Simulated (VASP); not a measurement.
# VN2 (I4/mcm) in VASP: a series of runs

Runs on VN2. Level: PBE. Tasks: single point.

All numbers are computed with VASP 6.6.1; they aren't measurements. Logs are shortened: lines on timing, memory, paths and dates and some standing lists are left out, and cuts for length are marked.

### Step 1. The cell of the first run

Symmetry: I4/mcm, No. 140, tetragonal system. Conventional cell: a = 4.414 Å, b = 4.414 Å, c = 4.720 Å, α = 90.00°, β = 90.00°, γ = 90.00°. Within 2.8 Å of V (site symmetry 422) lie 8 N at 2.13 Å and 2 V at 2.36 Å. Within 1.9 Å of N (site symmetry m2m) lie 1 N at 1.42 Å.

### Step 2. Single point, PBE (strain +0.025 along x and y, -0.050 along z)

File INCAR:

```
PREC = Accurate ; ENCUT = 520
EDIFF = 1E-6 ; ISMEAR = 0
SIGMA = 0.15 ; LREAL = False
LASPH = True ; NELM = 80
ALGO = Fast ; ISIF = 2
LWAVE = False ; LCHARG = False
GGA = PE ; NBANDS = 32
```

File KPOINTS:

```
Automatic mesh
0
Gamma
  16 16 16
```

File POSCAR:

```
VN2
1.0
   -2.2071827141      2.2071827141      2.3600290217
    2.2071827141     -2.2071827141      2.3600290217
    2.2071827141      2.2071827141     -2.3600290217
V N
2 4
Direct
    0.2500000000      0.2500000000      0.0000000000
    0.7500000000      0.7500000000      0.0000000000
    0.1135731475      0.6135731475      0.7271462950
    0.6135731475      0.8864268525      0.5000000000
    0.8864268525      0.3864268525      0.2728537050
    0.3864268525      0.1135731475      0.5000000000
```

Potentials or basis: VASP PAW PBE potentials, release 64 (V_sv, N).

Started as:

```sh
cat potpaw_PBE.64/V_sv/POTCAR potpaw_PBE.64/N/POTCAR > POTCAR
mpirun -np 1 vasp_std > vasp.out
```

OUTCAR:

```text
PREC = Accurate
   ENCUT = 520
   EDIFF = 1E-6
   ISMEAR = 0
   LREAL = False
   LASPH = True
   NELM = 80
   ISIF = 2
   GGA = PE

 ion  position               nearest neighbor table
   1  0.250  0.250  0.000-   5 2.13   4 2.13   3 2.13   5 2.13   6 2.13   6 2.13   3 2.13   4 2.13
                             2 2.36   2 2.36
   2  0.750  0.750  0.000-   6 2.13   5 2.13   3 2.13   4 2.13   5 2.13   4 2.13   6 2.13   3 2.13
                             1 2.36   1 2.36
   3  0.114  0.614  0.727-   5 1.42   1 2.13   1 2.13   2 2.13   2 2.13
   4  0.614  0.886  0.500-   6 1.42   2 2.13   1 2.13   2 2.13   1 2.13
   5  0.886  0.386  0.273-   3 1.42   2 2.13   1 2.13   2 2.13   1 2.13
   6  0.386  0.114  0.500-   4 1.42   1 2.13   2 2.13   1 2.13   2 2.13

  LATTYP: Found a body centered tetragonal cell.
 ALAT       =     4.4143654282
 C/A-ratio  =     1.0692495037

  Lattice vectors:

 A1 = (  -2.2071827141,   2.2071827141,   2.3600290217)
 A2 = (   2.2071827141,  -2.2071827141,   2.3600290217)
 A3 = (   2.2071827141,   2.2071827141,  -2.3600290217)

Analysis of symmetry for initial positions (statically):
=====================================================================
 Subroutine PRICEL returns:
 Original cell was already a primitive cell.

 Routine SETGRP: Setting up the symmetry group for a
 body centered tetragonal supercell.

 Subroutine GETGRP returns: Found 16 space group operations
 (whereof  8 operations were pure point group operations)
 out of a pool of 16 trial point group operations.

The static configuration has the point symmetry C_4h.
 The point group associated with its full space group is D_4h.

Analysis of symmetry for dynamics (positions and initial velocities):
=====================================================================
 Subroutine PRICEL returns:
 Original cell was already a primitive cell.

 Routine SETGRP: Setting up the symmetry group for a
 body centered tetragonal supercell.

 Subroutine GETGRP returns: Found 16 space group operations
 (whereof  8 operations were pure point group operations)
 out of a pool of 16 trial point group operations.

The dynamic configuration has the point symmetry C_4h.
 The point group associated with its full space group is D_4h.

 Subroutine INISYM returns: Found 16 space group operations
 (whereof  8 operations are pure point group operations),
 and found     1 'primitive' translations

----------------------------------------------------------------------------------------

                                     Primitive cell

  volume of cell :      45.9890

  direct lattice vectors                    reciprocal lattice vectors
    -2.207182714  2.207182714  2.360029022     0.000000000  0.226533126  0.211861801
     2.207182714 -2.207182714  2.360029022     0.226533126  0.000000000  0.211861801
     2.207182714  2.207182714 -2.360029022     0.226533126  0.226533126  0.000000000

  length of vectors
     3.913188987  3.913188987  3.913188987     0.310165569  0.310165569  0.320366219

  position of ions in fractional coordinates (direct lattice)
     0.250000000  0.250000000  0.000000000
     0.750000000  0.750000000  0.000000000
     0.113573147  0.613573147  0.727146295
     0.613573147  0.886426853  0.500000000
     0.886426853  0.386426853  0.272853705
     0.386426853  0.113573147  0.500000000

  ion indices of the primitive-cell ions
   primitive index   ion index
                 1           1
                 2           2
                 3           3
                 4           4
                 5           5
                 6           6

----------------------------------------------------------------------------------------

 KPOINTS: Automatic mesh

Automatic generation of k-mesh.
 Grid dimensions read from file:
 generate k-points for:   16   16   16

 Generating k-lattice:

  Cartesian coordinates                     Fractional coordinates (reciprocal lattice)
     0.000000000  0.014158320  0.013241363     0.062500000  0.000000000  0.000000000
     0.014158320  0.000000000  0.013241363     0.000000000  0.062500000  0.000000000
     0.014158320  0.014158320  0.000000000     0.000000000  0.000000000  0.062500000

  Length of vectors
     0.019385348  0.019385348  0.020022889

  Shift w.r.t. Gamma in fractional coordinates (k-lattice)
     0.000000000  0.000000000  0.000000000

 Subroutine IBZKPT returns following result:
 ===========================================

 Found    349 irreducible k-points:

 Following reciprocal coordinates:
            Coordinates               Weight
  0.000000  0.000000  0.000000      1.000000
  0.062500  0.000000  0.000000      8.000000
  0.125000  0.000000  0.000000      8.000000
  0.187500 -0.000000  0.000000      8.000000
  0.250000  0.000000  0.000000      8.000000
  0.312500  0.000000  0.000000      8.000000
[... 16 lines left out ...]
 -0.125000  0.062500  0.000000     16.000000
 -0.062500  0.062500  0.000000      4.000000
 [... further k-points ...]
   k-points           NKPTS =    349   k-points in BZ     NKDIM =    349   number of bands    NBANDS=     32
   number of dos      NEDOS =    301   number of ions     NIONS =      6
   total plane-waves  NPLWV =  27000
   dimension x,y,z NGX =    30 NGY =   30 NGZ =   30
   dimension x,y,z NGXF=    60 NGYF=   60 NGZF=   60
   ions per type =               2   4
   NGX,Y,Z   is equivalent  to a cutoff of  12.75, 12.75, 12.75 a.u.
   NGXF,Y,Z  is equivalent  to a cutoff of  25.49, 25.49, 25.49 a.u.
 SYSTEM =  unknown system
   PREC   = accura    normal or accurate (medium, high low for compatibility)
   ISTART =      0    job   : 0-new  1-cont  2-samecut
   ICHARG =      2    charge: 1-file 2-atom 10-const
   ISPIN  =      1    spin polarized calculation?
   LNONCOLLINEAR =      F non collinear calculations
   LSORBIT =      F    spin-orbit coupling
   LASPH  =      T    aspherical Exc in radial PAW
   ENCUT  =  520.0 eV  38.22 Ry    6.18 a.u.   7.28  7.28  7.28*2*pi/ulx,y,z
   NELM   =     80;   NELMIN=  2; NELMDL= -5     # of ELM steps
   EDIFF  = 0.1E-05   stopping-criterion for ELM
   LREAL  =      F    real-space projection
   EDIFFG = 0.1E-04   stopping-criterion for IOM
   NSW    =      0    number of steps for IOM
   IBRION =     -1    ionic relax: 0-MD 1-quasi-New 2-CG
   NFREE  =      0    steps in history (QN), initial steepest desc. (CG)
   ISIF   =      2    stress and relaxation
   ISYM   =      2    0-nonsym 1-usesym 2-fastsym
   POTIM  = 0.5000    time-step for ionic-motion
   TEBEG  =    0.0;   TEEND  =   0.0 temperature during run
   PSTRESS=    0.0 pullay stress
   NELECT =      46.0000    total number of electrons
   NUPDOWN=      -1.0000    fix difference up-down
   EMIN   =  10.00;   EMAX   =-10.00  energy-range for DOS
   EFERMI =   0.00;   METHOD = LEGACY
   ISMEAR =     0;   SIGMA  =   0.15  broadening in eV -4-tet -1-fermi 0-gaus
   EFERMI_NEDOS =   21; number of points for ismear=-14 and -15
   IALGO  =     68    algorithm
   IMIX   =      4    mixing-type and parameters
     AMIX     =   0.40;   BMIX     =  1.00
     AMIX_MAG =   1.60;   BMIX_MAG =  1.00
  volume/ion in A,a.u.               =       7.66        51.72
  Fermi-wavevector in a.u.,A,eV,Ry     =   1.637229  3.093915 36.470680  2.680519
  Thomas-Fermi vector in A             =   2.728404
   LORBIT       =      0    0 simple, 1 ext, 2 COOP (PROOUT), +10 PAW based schemes
   GGA     = PE    functional components
   LHFCALC =     F    Hartree Fock is set to
   AEXX    =    0.0000 exact exchange contribution
   IVDW    =     0    specifies the selected vdW correction
   LEPSILON=     F    determine dielectric tensor
   LRPA    =     F    only Hartree local field effects (RPA)
 non-spin polarized calculation
 RMM-DIIS sequential band-by-band and
 Gauss-broadening in eV      SIGMA  =   0.15
  energy-cutoff  :      520.00
  volume of cell :       45.99
 maximum number of plane-waves:      1261
 NGX is ok and might be reduce to    30
   NGX = 15   NGY = 15   NGZ = 15

 number of electron      46.0000003 magnetization

 Free energy of the ion-electron system (eV)
  ---------------------------------------------------
  ext. energy  EPLUGINS =         0.00000000
  ---------------------------------------------------
  free energy    TOTEN  =       -53.03208630 eV

  energy without entropy =      -53.01588571  energy(sigma->0) =      -53.02398601

 E-fermi :  11.2492     XC(G=0): -13.6823

 val. band max:       11.2457382128   @ k =  -0.1875  -0.3125   0.1875
 cond. band min:      11.2639931940   @ k =  -0.4375   0.3125  -0.0000
 fundamental gap:      0.0182549812
 Fermi energy:        11.2492027488

 k-point     1 :       0.0000    0.0000    0.0000
  band No.  band energies     occupation
      1     -54.2620      2.00000
      2     -54.0108      2.00000
      3     -28.5589      2.00000
      4     -28.1057      2.00000
      5     -28.1057      2.00000
      6     -28.0179      2.00000
[... 24 lines left out ...]
     31      13.5468      0.00000
     32      15.9664      0.00000

 k-point     2 :       0.0625    0.0000    0.0000
  band No.  band energies     occupation
      1     -54.2596      2.00000
      2     -54.0133      2.00000
      3     -28.5471      2.00000
      4     -28.1056      2.00000
      5     -28.1053      2.00000
      6     -28.0192      2.00000
[... 24 lines left out ...]
     31      13.6191      0.00000
     32      15.9053      0.00000

 k-point     3 :       0.1250    0.0000    0.0000
  band No.  band energies     occupation
      1     -54.2525      2.00000
      2     -54.0204      2.00000
      3     -28.5120      2.00000
      4     -28.1048      2.00000
      5     -28.1037      2.00000
      6     -28.0231      2.00000
[... 24 lines left out ...]
     31      13.8249      0.00000
     32      15.7288      0.00000

 k-point     4 :       0.1875   -0.0000    0.0000
  band No.  band energies     occupation
      1     -54.2410      2.00000
      2     -54.0321      2.00000
      3     -28.4548      2.00000
      4     -28.1034      2.00000
      5     -28.1012      2.00000
      6     -28.0292      2.00000
[... 24 lines left out ...]
     31      14.0334      0.00000
     32      15.4570      0.00000

 k-point     5 :       0.2500    0.0000    0.0000
  band No.  band energies     occupation
      1     -54.2254      2.00000
      2     -54.0478      2.00000
      3     -28.3772      2.00000
      4     -28.1010      2.00000
      5     -28.0974      2.00000
      6     -28.0371      2.00000
[... 584 lines left out ...]
     31      14.2259      0.00000
     32      15.1923      0.00000

 k-point    22 :      -0.1875    0.0625    0.0000
  band No.  band energies     occupation
      1     -54.2513      2.00000
      2     -54.0214      2.00000
      3     -28.5150      2.00000
      4     -28.1214      2.00000
      5     -28.1026      2.00000
      6     -28.0246      2.00000
[... 24 lines left out ...]
     31      14.0614      0.00000
     32      15.5016      0.00000

 k-point    23 :      -0.1250    0.0625    0.0000
  band No.  band energies     occupation
      1     -54.2588      2.00000
      2     -54.0139      2.00000
      3     -28.5492      2.00000
      4     -28.1173      2.00000
      5     -28.1043      2.00000
      6     -28.0204      2.00000
[... 24 lines left out ...]
     31      13.8328      0.00000
     32      15.7411      0.00000

 k-point    24 :      -0.0625    0.0625    0.0000
  band No.  band energies     occupation
      1     -54.2616      2.00000
      2     -54.0112      2.00000
      3     -28.5599      2.00000
      4     -28.1119      2.00000
      5     -28.1052      2.00000
      6     -28.0185      2.00000
[... 24 lines left out ...]
     31      13.6310      0.00000
     32      15.8805      0.00000

 [... further k-points ...]
[... 5 lines left out ...]
  --------------------------------------------------------------------------------------
  -------------------------------------------------------------------------------------
  Total       -4.7406751     -4.7406751      9.1673678      0.0000000      0.0000000      0.0000000
  in kB     -165.1569545   -165.1569545    319.3753053      0.0000000      0.0000000      0.0000000
  external PRESSURE =      -3.6462013 kB  Pullay stress =       0.0000000 kB

 VOLUME and BASIS-vectors are now :
 -----------------------------------------------------------------------------
  energy-cutoff  :      520.00
  volume of cell :       45.99
      direct lattice vectors                 reciprocal lattice vectors
    -2.207182714  2.207182714  2.360029022     0.000000000  0.226533126  0.211861801
     2.207182714 -2.207182714  2.360029022     0.226533126  0.000000000  0.211861801
     2.207182714  2.207182714 -2.360029022     0.226533126  0.226533126  0.000000000

 POSITION                                       TOTAL-FORCE (eV/Angst)
 -----------------------------------------------------------------------------------
      0.00000      0.00000      1.18001         0.000000     -0.000000      0.000000
      0.00000      0.00000      3.54004         0.000000      0.000000      0.000000
      2.70854      0.50135      0.00000        -0.148504     -0.148504     -0.000000
      1.70583      0.50135      2.36003         0.148504     -0.148504      0.000000
     -0.50135      1.70583      2.36003         0.148504      0.148504      0.000000
      0.50135      1.70583      0.00000        -0.148504      0.148504     -0.000000
 -----------------------------------------------------------------------------------
    total drift:                                0.000000     -0.000000      0.000000

  FREE ENERGIE OF THE ION-ELECTRON SYSTEM (eV)
  ---------------------------------------------------
  free  energy   TOTEN  =       -53.0320863014 eV

  energy  without entropy=      -53.0158857091  energy(sigma->0) =      -53.02398601
```

It took 9.1 min on 1 thread of Oxide Virtual Turin-like, shared host; peak memory 0.44 GiB.

Results:

```yaml
Free_energy: -53.0321 eV
Pressure: -0.4 GPa
Largest_force: 0.210 eV/Å
Band_gap_on_the_k_mesh: zero (bands 23 and 24 overlap by 0.30 eV)
```

Forces on the atoms (eV/Å):
```
V    0.000  0.000  0.000
V    0.000  0.000  0.000
N   -0.149 -0.149  0.000
N    0.149 -0.149  0.000
N    0.149  0.149  0.000
N   -0.149  0.149  0.000
```

Stress tensor (GPa, compression positive):
```
-16.52   0.00   0.00
  0.00 -16.52   0.00
  0.00   0.00  31.94
```

Levels at points of the mesh, in eV from the Fermi level:
```csv
k point,band 19,band 20,band 21,band 22,band 23,band 24,band 25,band 26,band 27,band 28
"(0.00, 0.00, 0.00)",-3.03,-2.75,-2.57,-2.41,-2.41,0.81,1.39,1.39,1.72,1.98
"(0.50, 0.00, 0.00)",-3.34,-3.34,-2.81,-2.81,0.17,0.17,0.80,0.80,1.38,1.38
"(0.50, 0.50, 0.00)",-4.72,-3.40,-2.78,-2.60,-1.48,-0.11,1.15,1.31,1.92,2.15
"(0.50, 0.50, 0.50)",-4.06,-1.39,-1.39,-0.89,-0.49,0.13,0.32,0.67,1.75,1.75
```

Caveat: the cell differs from its parent crystal (strain +0.025 along x and y, -0.050 along z); the stress differs along the axes, from -17 to 32 GPa; the run has no spin polarisation.

### Step 3. Single point, PBE (strain +0.000 along x and y, +0.025 along z)

File INCAR:

```
SYSTEM = VN2
PREC     = Accurate       ! precision mode
ENCUT    = 520            ! plane-wave cutoff, eV
EDIFF    = 1E-6           ! SCF threshold, eV
ISMEAR   = 0              ! smearing method
SIGMA    = 0.15           ! smearing width, eV
LREAL    = .FALSE.        ! projectors in reciprocal space
LASPH    = .TRUE.         ! aspherical terms in the spheres
NELM     = 100            ! most SCF steps
ALGO     = Fast           ! electronic algorithm
ISIF     = 2              ! what is computed and relaxed
LWAVE    = .FALSE.        ! write WAVECAR
LCHARG   = .TRUE.         ! write CHGCAR
GGA      = PE             ! functional
LELF     = .TRUE.         ! ELF
LVHAR    = .TRUE.       
NBANDS   = 32             ! bands
```

File KPOINTS:

```
regular mesh
0
G
  16 16 16
  0 0 0
```

POSCAR, as its differences from that of step 2:

```diff
@@ -2,5 +2,5 @@
 1.0
-   -2.2071827141      2.2071827141      2.3600290217
-    2.2071827141     -2.2071827141      2.3600290217
-    2.2071827141      2.2071827141     -2.3600290217
+   -2.1533489894      2.1533489894      2.5463471024
+    2.1533489894     -2.1533489894      2.5463471024
+    2.1533489894      2.1533489894     -2.5463471024
 V N
```

Potentials or basis: VASP PAW PBE potentials, release 64 (V_sv, N).

Started as:

```sh
cat potpaw_PBE.64/V_sv/POTCAR potpaw_PBE.64/N/POTCAR > POTCAR
mpirun -np 1 vasp_std > vasp.out
```

OUTCAR:

```text
SYSTEM = VN2
   PREC = Accurate
   ENCUT = 520
   EDIFF = 1E-6
   ISMEAR = 0
   LREAL = .FALSE.
   LASPH = .TRUE.
   NELM = 100
   ISIF = 2
   GGA = PE

 ion  position               nearest neighbor table
   1  0.250  0.250  0.000-   4 2.15   3 2.15   5 2.15   6 2.15   6 2.15   4 2.15   3 2.15   5 2.15
                             2 2.55   2 2.55
   2  0.750  0.750  0.000-   6 2.15   3 2.15   4 2.15   5 2.15   4 2.15   6 2.15   5 2.15   3 2.15
                             1 2.55   1 2.55
   3  0.114  0.614  0.727-   5 1.38   2 2.15   1 2.15   1 2.15   2 2.15
   4  0.614  0.886  0.500-   6 1.38   2 2.15   1 2.15   2 2.15   1 2.15
   5  0.886  0.386  0.273-   3 1.38   2 2.15   1 2.15   2 2.15   1 2.15
[... 1053 lines left out ...]
  Total       -0.8782939     -0.8782939     -3.5887825      0.0000000     -0.0000000      0.0000000
  in kB      -29.7950428    -29.7950428   -121.7450427      0.0000000     -0.0000000      0.0000000
  external PRESSURE =     -60.4450427 kB  Pullay stress =       0.0000000 kB

 VOLUME and BASIS-vectors are now :
 -----------------------------------------------------------------------------
  energy-cutoff  :      520.00
  volume of cell :       47.23
      direct lattice vectors                 reciprocal lattice vectors
    -2.153348989  2.153348989  2.546347102     0.000000000  0.232196454  0.196359718
     2.153348989 -2.153348989  2.546347102     0.232196454  0.000000000  0.196359718
     2.153348989  2.153348989 -2.546347102     0.232196454  0.232196454  0.000000000

 POSITION                                       TOTAL-FORCE (eV/Angst)
 -----------------------------------------------------------------------------------
      0.00000      0.00000      1.27317         0.000000     -0.000000      0.000000
      0.00000      0.00000      3.81952         0.000000     -0.000000      0.000000
      2.64247      0.48913      0.00000        -0.048506     -0.048506      0.000000
      1.66422      0.48913      2.54635         0.048506     -0.048506      0.000000
     -0.48913      1.66422      2.54635         0.048506      0.048506     -0.000000
      0.48913      1.66422      0.00000        -0.048506      0.048506     -0.000000
 -----------------------------------------------------------------------------------
    total drift:                                0.000000     -0.000000      0.000000

  FREE ENERGIE OF THE ION-ELECTRON SYSTEM (eV)
  ---------------------------------------------------
  free  energy   TOTEN  =       -53.3198297244 eV

  energy  without entropy=      -53.2871737518  energy(sigma->0) =      -53.30350174
```

Wall time 8 min (1 thread of Oxide Virtual Turin-like, shared host); peak memory 0.46 GiB.

What came out:

- Free energy: -53.3198 eV
- Pressure: -6.0 GPa
- Largest force: 0.069 eV/Å
- Band gap on the k mesh: zero (bands 23 and 24 overlap by 0.32 eV)

Forces on the atoms (eV/Å):
```
V    0.000  0.000  0.000
V    0.000  0.000  0.000
N   -0.049 -0.049  0.000
N    0.049 -0.049  0.000
N    0.049  0.049  0.000
N   -0.049  0.049  0.000
```

Caveat: the cell differs from its parent crystal (strain +0.000 along x and y, +0.025 along z); the stress differs along the axes, from -12 to -3 GPa; the run has no spin polarisation.

(Continued in part 2 of 2.)
